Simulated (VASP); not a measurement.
Write the native input for VASP 6.6.1 that does the following.

* Task: single point
* Functional: r2SCAN
* Potentials or basis: VASP PAW PBE potentials, release 64 (In_d, P)
* Cutoff: 520 eV
* k mesh: 8 × 8 × 8
* Occupations: fermi-dirac, width 0.02 eV
* Spin: non-collinear spin, zero start, spin-orbit coupling
* Starting moments: [[0.0, 0.0, 0.0], [0.0, 0.0, 0.0]] μB
* Dipole correction: no
* Further INCAR settings: ALGO = Normal; EDIFF = 1e-07; NBANDS = 30

InP:

```
CELL_PARAMETERS angstrom
0.00000 3.01286 3.01286
3.01286 0.00000 3.01286
3.01286 3.01286 0.00000
ATOMIC_POSITIONS crystal
In 0.00000 0.00000 0.00000
P 0.25000 0.25000 0.25000
```

This cell differs from its parent crystal: strain +2.0%.

These files were run (other wordings do the same):

POSCAR

```
InP
1.0
    0.0000000000      3.0128633875      3.0128633875
    3.0128633875      0.0000000000      3.0128633875
    3.0128633875      3.0128633875      0.0000000000
In P
1 1
Direct
    0.0000000000      0.0000000000      0.0000000000
    0.2500000000      0.2500000000      0.2500000000
```

INCAR.step1

```
SYSTEM = InP
ALGO     = Normal         ! electronic algorithm
EDIFF    = 1E-4           ! SCF threshold, eV
ENCUT    = 520            ! plane-wave cutoff, eV
GGA      = PE             ! functional
GGA_COMPAT= .FALSE.      
ISMEAR   = -1             ! smearing method
LASPH    = .TRUE.         ! aspherical terms in the spheres
LCHARG   = .FALSE.        ! write CHGCAR
LREAL    = .FALSE.        ! projectors in reciprocal space
LSORBIT  = .TRUE.         ! spin-orbit coupling
LWAVE    = .TRUE.         ! write WAVECAR
MAGMOM   = 0 0 0 0 0 0    ! initial moments
NBANDS   = 30             ! bands
NELM     = 150            ! most SCF steps
PREC     = Accurate       ! precision mode
SIGMA    = 0.02           ! smearing width, eV
```

INCAR.step2

```
SYSTEM = InP
ALGO     = Normal         ! electronic algorithm
EDIFF    = 1E-7           ! SCF threshold, eV
ENCUT    = 520            ! plane-wave cutoff, eV
GGA_COMPAT= .FALSE.      
ISIF     = 2              ! what is computed and relaxed
ISMEAR   = -1             ! smearing method
ISTART   = 1            
LASPH    = .TRUE.         ! aspherical terms in the spheres
LCHARG   = .FALSE.        ! write CHGCAR
LMIXTAU  = .TRUE.       
LORBIT   = 11             ! projections on sites
LORBMOM  = .TRUE.       
LREAL    = .FALSE.        ! projectors in reciprocal space
LSORBIT  = .TRUE.         ! spin-orbit coupling
LWAVE    = .FALSE.        ! write WAVECAR
MAGMOM   = 0 0 0 0 0 0    ! initial moments
METAGGA  = R2SCAN         ! meta-GGA
NBANDS   = 30             ! bands
NELM     = 150            ! most SCF steps
PREC     = Accurate       ! precision mode
SIGMA    = 0.02           ! smearing width, eV
```

KPOINTS

```
k-points
0
G
  8 8 8
  0 0 0
```

Potentials or basis: VASP PAW PBE potentials, release 64 (In_d, P).

Run with:

```bash
$ cat potpaw_PBE.64/In_d/POTCAR potpaw_PBE.64/P/POTCAR > POTCAR
$ cp INCAR.step1 INCAR
$ mpirun -np 1 vasp_ncl > vasp.out
$ cp INCAR.step2 INCAR
$ mpirun -np 1 vasp_ncl > vasp.out
```

Results of the run:

The pressure is -3.7 GPa, the net moment is 0.00 μB per cell and the valence electrons inside the program's atomic spheres are In 11.43; P 2.49.

Caveat: the cell differs from its parent crystal (strain +2.0%); the cell stands under tension; the PAW data sets were made with another functional, which shifts forces and pressure a little.

Wall time 15 min on 1 thread of Intel Xeon 8259CL, with other jobs on the host, peak memory 0.42 GiB.
